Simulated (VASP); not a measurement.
Wanted: the native input for a VASP 6.6.1 run.

| Property | Result |
| --- | --- |
| Task | single point |
| Functional | LDA |
| Potentials or basis | VASP PAW LDA potentials, release 64 (Na_pv, Rb_sv, F) |
| Cutoff | 600 eV |
| k mesh | 4 × 4 × 4 |
| Occupations | gaussian, width 0.01 eV |
| Spin | no spin polarisation |
| Dipole correction | no |
| Further INCAR settings | ALGO = Normal; EDIFF = 1e-06; NBANDS = 23 |

The structure of RbNaF2 lies in POSCAR:

```
RbNaF2
1.0
    1.7868266311      1.0316248365      6.0682659587
   -1.7868266311      1.0316248365      6.0682659587
    0.0000000000     -2.0632496730      6.0682659587
Na Rb F
1 1 2
Direct
    1.0000000000      0.0000000000      0.0000000000
    0.5000000000      0.5000000000      0.5000000000
    0.2654701795      0.2654701795      0.2654701795
    0.7345298205      0.7345298205      0.7345298205
```

The input as run:

INCAR

```
SYSTEM = RbNaF2
PREC = Accurate
ENCUT = 600
EDIFF = 1E-6
ISMEAR = 0
SIGMA = 0.01
LREAL = .False.
LASPH = .True.
NELM = 120
ALGO = Normal
ISIF = 2
LWAVE = .False.
LCHARG = .False.
GGA = CA
NBANDS = 23
GGA_COMPAT = .False.
```

KPOINTS

```
regular mesh
0
Gamma
  4 4 4
  0 0 0
```

Potentials or basis: VASP PAW LDA potentials, release 64 (Na_pv, Rb_sv, F).

Launch:

```console
$ cat potpaw_LDA.64/Na_pv/POTCAR potpaw_LDA.64/Rb_sv/POTCAR potpaw_LDA.64/F/POTCAR > POTCAR
$ mpirun -np 1 vasp_std > vasp.out
```

Results of the run:

```json
{
  "Pressure": "-3.2 GPa",
  "Largest force": "0.129 eV/Å",
  "Band gap on the k mesh": "5.48 eV"
}
```

Caveat: the k points lie up to 0.51 Å⁻¹ apart.

Run time: 96 s on 1 thread of Intel Xeon 8481C, on a shared host, peak memory 0.29 GiB.
